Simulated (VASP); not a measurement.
# PbS in VASP: single point with PBE+D3(BJ)

Aim: the single point of PbS with PBE+D3(BJ).

All numbers are computed with VASP 6.6.1; they aren't measurements. Logs are shortened: lines on timing, memory, paths and dates and some standing lists are left out, and cuts for length are marked.

## 1. The cell of the first run

The cell holds a slab with vacuum, 16 atoms: a = 8.392 Å, b = 5.934 Å, c = 24.294 Å, α = 90.00°, β = 90.00°, γ = 90.00°.

## 2. Single point, PBE+D3(BJ)

File INCAR:

```
SYSTEM = PbS
PREC = Accurate
ENCUT = 400
EDIFF = 1E-6
ISMEAR = 0
SIGMA = 0.05
LREAL = .False.
LASPH = .True.
NELM = 120
ALGO = Normal
ISIF = 2
LWAVE = .False.
LCHARG = .False.
LDIPOL = .True.
IDIPOL = 3
DIPOL = 0.5 0.5 0.462
GGA = PE
IVDW = 12
NBANDS = 94
GGA_COMPAT = .False.
NELMDL = -8
```

File KPOINTS:

```
Automatic mesh
0
Gamma
  2 3 1
  0 0 0
```

File POSCAR:

```
PbS
1.0
    8.3923151141      0.0000000000      0.0000000000
    0.0000000000      5.9342629270      0.0000000000
    0.0000000000      0.0000000000     24.2942363356
Pb S
8 8
Direct
    0.2500000000      0.5000000000      0.3292962121
    0.7500000000      0.5000000000      0.3292962121
    0.5000000000      0.0000000000      0.4156573864
    0.0000000000      0.0000000000      0.4156573864
    0.7223746549      0.4993533328      0.5059689907
    0.2519045853      0.4988043093      0.5111592326
    0.0007440152     -0.0017003925      0.5927753388
    0.4910765786     -0.0010238749      0.5943706115
    0.2500000000      0.0000000000      0.3292962121
    0.7500000000      0.0000000000      0.3292962121
    0.5000000000      0.5000000000      0.4156573864
    0.0000000000      0.5000000000      0.4156573864
    0.7466739974     -0.0014950151      0.5064078257
    0.2463855936     -0.0014867600      0.5158640876
    0.0064220101      0.4986628550      0.5958803914
    0.4949945314      0.4987351826      0.5858435773
```

Potentials or basis: VASP PAW PBE potentials, release 64 (Pb_d, S).

On the command line:

```bash
$ cat potpaw_PBE.64/Pb_d/POTCAR potpaw_PBE.64/S/POTCAR > POTCAR
$ mpirun -np 1 vasp_std > vasp.out
```

OUTCAR:

```text
SYSTEM = PbS
   PREC = Accurate
   ENCUT = 400
   EDIFF = 1E-6
   ISMEAR = 0
   LREAL = .False.
   LASPH = .True.
   NELM = 120
   ISIF = 2
   GGA = PE
   IVDW = 12
   NELMDL = -8
 IVDW          = 12

 ion  position               nearest neighbor table
   1  0.250  0.500  0.329-   9 2.97   9 2.97  12 2.97  11 2.97
   2  0.750  0.500  0.329-  10 2.97  10 2.97  12 2.97  11 2.97
   3  0.500  0.000  0.416-  11 2.97  11 2.97   9 2.97  10 2.97  13 3.02  14 3.23   5 4.13   5 4.14

   4  0.000  0.000  0.416-  12 2.97  12 2.97   9 2.97  10 2.97  13 3.06  14 3.19
   5  0.722  0.499  0.506-  16 2.72  11 2.88  13 2.97  13 2.98  12 3.20  15 3.23   6 3.95   3 4.13
                             3 4.14
   6  0.252  0.499  0.511-  16 2.73  15 2.91  14 2.97  14 2.97  11 3.12  12 3.14   5 3.95   8 4.11
                             8 4.11
   7  0.001  0.998  0.593-  14 2.78  15 2.97  15 2.97  13 2.99   8 4.12
   8  0.491  0.999  0.594-  14 2.80  16 2.97  16 2.98  13 3.03   6 4.11   6 4.11   7 4.12
   9  0.250  0.000  0.329-   1 2.97   1 2.97   4 2.97   3 2.97
  10  0.750  0.000  0.329-   2 2.97   2 2.97   4 2.97   3 2.97
  11  0.500  0.500  0.416-   5 2.88   3 2.97   3 2.97   2 2.97   1 2.97   6 3.12
  12  0.000  0.500  0.416-   4 2.97   4 2.97   1 2.97   2 2.97   6 3.14   5 3.20
  13  0.747  0.999  0.506-   5 2.97   5 2.98   7 2.99   3 3.02   8 3.03   4 3.06
  14  0.246  0.999  0.516-   7 2.78   8 2.80   6 2.97   6 2.97   4 3.19   3 3.23
  15  0.006  0.499  0.596-   6 2.91   7 2.97   7 2.97   5 3.23
  16  0.495  0.499  0.586-   5 2.72   6 2.73   8 2.97   8 2.98

  LATTYP: Found a simple orthorhombic cell.
 ALAT       =     5.9342629270
 B/A-ratio  =     1.4142135624
 C/A-ratio  =     4.0938928110

  Lattice vectors:

 A1 = (   0.0000000000,  -5.9342629270,   0.0000000000)
 A2 = (   8.3923151141,   0.0000000000,   0.0000000000)
 A3 = (   0.0000000000,   0.0000000000,  24.2942363356)

Analysis of symmetry for initial positions (statically):
=====================================================================
 Subroutine PRICEL returns:
 Original cell was already a primitive cell.

 Routine SETGRP: Setting up the symmetry group for a
 simple orthorhombic supercell.

 Subroutine GETGRP returns: Found  1 space group operations
 (whereof  1 operations were pure point group operations)
 out of a pool of  8 trial point group operations.

The static configuration has the point symmetry C_1 .

Analysis of symmetry for dynamics (positions and initial velocities):
=====================================================================
 Subroutine PRICEL returns:
 Original cell was already a primitive cell.

 Routine SETGRP: Setting up the symmetry group for a
 simple orthorhombic supercell.

 Subroutine GETGRP returns: Found  1 space group operations
 (whereof  1 operations were pure point group operations)
 out of a pool of  8 trial point group operations.

The dynamic configuration has the point symmetry C_1 .

 Subroutine INISYM returns: Found  1 space group operations
 (whereof  1 operations are pure point group operations),
 and found     1 'primitive' translations

----------------------------------------------------------------------------------------

                                     Primitive cell

  volume of cell :    1209.9065

  direct lattice vectors                    reciprocal lattice vectors
     8.392315114  0.000000000  0.000000000     0.119156632  0.000000000  0.000000000
     0.000000000  5.934262927  0.000000000     0.000000000  0.168512924  0.000000000
     0.000000000  0.000000000 24.294236336     0.000000000  0.000000000  0.041162027

  length of vectors
     8.392315114  5.934262927 24.294236336     0.119156632  0.168512924  0.041162027

  position of ions in fractional coordinates (direct lattice)
     0.250000000  0.500000000  0.329296212
     0.750000000  0.500000000  0.329296212
     0.500000000  0.000000000  0.415657386
     0.000000000  0.000000000  0.415657386
     0.722374655  0.499353333  0.505968991
     0.251904585  0.498804309  0.511159233
[... 8 lines left out ...]
     0.006422010  0.498662855  0.595880391
     0.494994531  0.498735183  0.585843577

  ion indices of the primitive-cell ions
   primitive index   ion index
                 1           1
                 2           2
                 3           3
                 4           4
                 5           5
                 6           6
[... 8 lines left out ...]
                15          15
                16          16

----------------------------------------------------------------------------------------

 KPOINTS: Automatic mesh

Automatic generation of k-mesh.
 Grid dimensions read from file:
 generate k-points for:    2    3    1

 Generating k-lattice:

  Cartesian coordinates                     Fractional coordinates (reciprocal lattice)
     0.059578316  0.000000000  0.000000000     0.500000000  0.000000000  0.000000000
     0.000000000  0.056170975  0.000000000     0.000000000  0.333333333  0.000000000
     0.000000000  0.000000000  0.041162027     0.000000000  0.000000000  1.000000000

  Length of vectors
     0.059578316  0.056170975  0.041162027

  Shift w.r.t. Gamma in fractional coordinates (k-lattice)
     0.000000000  0.000000000  0.000000000

 Subroutine IBZKPT returns following result:
 ===========================================

 Found      4 irreducible k-points:

 Following reciprocal coordinates:
            Coordinates               Weight
  0.000000  0.000000  0.000000      1.000000
  0.500000  0.000000  0.000000      1.000000
  0.000000  0.333333  0.000000      2.000000
  0.500000  0.333333  0.000000      2.000000
   k-points           NKPTS =      4   k-points in BZ     NKDIM =      4   number of bands    NBANDS=     94
   number of dos      NEDOS =    301   number of ions     NIONS =     16
   total plane-waves  NPLWV = 358400
   dimension x,y,z NGX =    56 NGY =   40 NGZ =  160
   dimension x,y,z NGXF=   112 NGYF=   80 NGZF=  320
   ions per type =               8   8
   NGX,Y,Z   is equivalent  to a cutoff of  11.09, 11.21, 10.95 a.u.
   NGXF,Y,Z  is equivalent  to a cutoff of  22.19, 22.41, 21.90 a.u.
 SYSTEM =  PbS
   PREC   = accura    normal or accurate (medium, high low for compatibility)
   ISTART =      0    job   : 0-new  1-cont  2-samecut
   ICHARG =      2    charge: 1-file 2-atom 10-const
   ISPIN  =      1    spin polarized calculation?
   LNONCOLLINEAR =      F non collinear calculations
   LSORBIT =      F    spin-orbit coupling
   LASPH  =      T    aspherical Exc in radial PAW
   ENCUT  =  400.0 eV  29.40 Ry    5.42 a.u.  13.69  9.68 39.62*2*pi/ulx,y,z
   NELM   =    120;   NELMIN=  2; NELMDL= -8     # of ELM steps
   EDIFF  = 0.1E-05   stopping-criterion for ELM
   LREAL  =      F    real-space projection
   EDIFFG = 0.1E-04   stopping-criterion for IOM
   NSW    =      0    number of steps for IOM
   IBRION =     -1    ionic relax: 0-MD 1-quasi-New 2-CG
   NFREE  =      0    steps in history (QN), initial steepest desc. (CG)
   ISIF   =      2    stress and relaxation
   ISYM   =      2    0-nonsym 1-usesym 2-fastsym
   POTIM  = 0.5000    time-step for ionic-motion
   TEBEG  =    0.0;   TEEND  =   0.0 temperature during run
   PSTRESS=    0.0 pullay stress
   NELECT =     160.0000    total number of electrons
   NUPDOWN=      -1.0000    fix difference up-down
   EMIN   =  10.00;   EMAX   =-10.00  energy-range for DOS
   EFERMI =   0.00;   METHOD = LEGACY
   ISMEAR =     0;   SIGMA  =   0.05  broadening in eV -4-tet -1-fermi 0-gaus
   EFERMI_NEDOS =   21; number of points for ismear=-14 and -15
   IALGO  =     38    algorithm
   IMIX   =      4    mixing-type and parameters
     AMIX     =   0.40;   BMIX     =  1.00
     AMIX_MAG =   1.60;   BMIX_MAG =  1.00
  volume/ion in A,a.u.               =      75.62       510.30
  Fermi-wavevector in a.u.,A,eV,Ry     =   0.834060  1.576146  9.464987  0.695657
  Thomas-Fermi vector in A             =   1.947389
   LORBIT       =      0    0 simple, 1 ext, 2 COOP (PROOUT), +10 PAW based schemes
   GGA     = PE    functional components
   LHFCALC =     F    Hartree Fock is set to
   AEXX    =    0.0000 exact exchange contribution
   IVDW    =    12    specifies the selected vdW correction
   LEPSILON=     F    determine dielectric tensor
   LRPA    =     F    only Hartree local field effects (RPA)
 non-spin polarized calculation
 Gauss-broadening in eV      SIGMA  =   0.05
  energy-cutoff  :      400.00
  volume of cell :     1209.91
 maximum number of plane-waves:     22012
 NGX is ok and might be reduce to    56

 dipolmoment           0.000000      0.000000      0.005800 electrons x Angstroem

 number of electron     159.9999996 magnetization

 dipolmoment           0.000000      0.000000     -0.007674 electrons x Angstroem

 Free energy of the ion-electron system (eV)
  ---------------------------------------------------
  ext. energy  EPLUGINS =         0.00000000
  ---------------------------------------------------
  free energy    TOTEN  =       -67.72520043 eV

  energy without entropy =      -67.72520043  energy(sigma->0) =      -67.72520043

 E-fermi :  -1.0223     XC(G=0):  -3.9636

 val. band max:       -1.3186412576   @ k =   0.0000   0.3333   0.0000
 cond. band min:      -0.0213909863   @ k =   0.0000   0.3333   0.0000
 fundamental gap:      1.2972502714
 Fermi energy:        -1.0222889535

 k-point     1 :       0.0000    0.0000    0.0000
  band No.  band energies     occupation
      1     -18.2060      2.00000
      2     -18.1769      2.00000
      3     -18.1318      2.00000
      4     -18.1258      2.00000
      5     -18.0966      2.00000
      6     -18.0672      2.00000
[... 84 lines left out ...]
     91       2.8840      0.00000
     92       2.9934      0.00000

 k-point     2 :       0.5000    0.0000    0.0000
  band No.  band energies     occupation
      1     -18.2050      2.00000
      2     -18.1754      2.00000
      3     -18.1315      2.00000
      4     -18.1257      2.00000
      5     -18.0966      2.00000
      6     -18.0538      2.00000
[... 84 lines left out ...]
     91       3.0868      0.00000
     92       3.1714      0.00000

 k-point     3 :       0.0000    0.3333    0.0000
  band No.  band energies     occupation
      1     -18.2051      2.00000
      2     -18.1765      2.00000
      3     -18.1263      2.00000
      4     -18.1186      2.00000
      5     -18.0971      2.00000
      6     -18.0654      2.00000
[... 84 lines left out ...]
     91       1.9094      0.00000
     92       1.9670      0.00000

 k-point     4 :       0.5000    0.3333    0.0000
  band No.  band energies     occupation
      1     -18.2042      2.00000
      2     -18.1751      2.00000
      3     -18.1263      2.00000
      4     -18.1183      2.00000
      5     -18.0970      2.00000
      6     -18.0527      2.00000
[... 84 lines left out ...]
     91       1.8240      0.00000
     92       1.9282      0.00000
 [bands above 92 left out]

------------------------ aborting loop because EDIFF is reached ----------------------------------------

 vacuum level on the upper side and lower side of the slab       (xc-potential included)        -0.131        -0.106

 Edisp (eV)   -4.04539

 E8    (eV) :    -1.8895

  FORCE on cell =-STRESS in cart. coord.  units (eV):
  Direction    XX          YY          ZZ          XY          YZ          ZX
  --------------------------------------------------------------------------------------
  -------------------------------------------------------------------------------------
  Total      -7.41209    -8.10842    -9.02135    -0.00027     0.01427     0.57731
  in kB      -9.81521   -10.73729   -11.94621    -0.00036     0.01890     0.76448
  external pressure =      -10.83 kB  Pullay stress =        0.00 kB

 VOLUME and BASIS-vectors are now :
 -----------------------------------------------------------------------------
  energy-cutoff  :      400.00
  volume of cell :     1209.91
      direct lattice vectors                 reciprocal lattice vectors
     8.392315114  0.000000000  0.000000000     0.119156632  0.000000000  0.000000000
     0.000000000  5.934262927  0.000000000     0.000000000  0.168512924  0.000000000
     0.000000000  0.000000000 24.294236336     0.000000000  0.000000000  0.041162027

 POSITION                                       TOTAL-FORCE (eV/Angst)
 -----------------------------------------------------------------------------------
      2.09808      2.96713      8.00000        -0.138921      0.001103      0.872383
      6.29424      2.96713      8.00000         0.098070      0.000680      0.880095
      4.19616      0.00000     10.09808        -0.005077     -0.003189     -0.903347
      0.00000      0.00000     10.09808        -0.041090     -0.002275     -0.853996
      6.06240      2.96329     12.29213         0.866312     -0.006974      0.522197
      2.11406      2.96004     12.41822        -0.733973     -0.000346      0.401827
[... 8 lines left out ...]
      0.05390      2.95920     14.47646        -0.002806      0.004334     -0.649083
      4.15415      2.95963     14.23262         0.071401     -0.000953      0.276429
 -----------------------------------------------------------------------------------
    total drift:                               -0.000975     -0.000807      0.000298

  FREE ENERGIE OF THE ION-ELECTRON SYSTEM (eV)
  ---------------------------------------------------
  free  energy   TOTEN  =       -71.7705923465 eV

  energy  without entropy=      -71.7705923465  energy(sigma->0) =      -71.77059235

 vacuum level on the upper side and lower side of the slab         3.283         3.308
```

Run time: 15 min. Hardware: 1 thread of Oxide Virtual Turin-like, shared host; peak memory 0.73 GiB.

What came out:

| Property | Result |
| --- | --- |
| Free energy | -71.7706 eV |
| Largest force | 1.012 eV/Å |
| Band gap on the k mesh | 1.30 eV |
| Dispersion energy per atom | -0.253 eV |

Forces in eV/Å, atoms in the order of the input:
```
Pb  -0.139  0.001  0.872
Pb   0.098  0.001  0.880
Pb  -0.005 -0.003 -0.903
Pb  -0.041 -0.002 -0.854
Pb   0.866 -0.007  0.522
Pb  -0.734  0.000  0.402
Pb  -0.286 -0.002 -0.384
Pb   0.222  0.001 -0.702
S   -0.009 -0.001  0.639
S   -0.027  0.000  0.803
S   -0.057  0.001 -0.909
S   -0.025  0.000 -0.978
S   -0.155  0.006  0.794
S    0.224  0.003  0.190
S   -0.003  0.004 -0.649
S    0.071 -0.001  0.276
```

Caveat: spin-orbit coupling is left out, which moves the levels of the heavy elements.
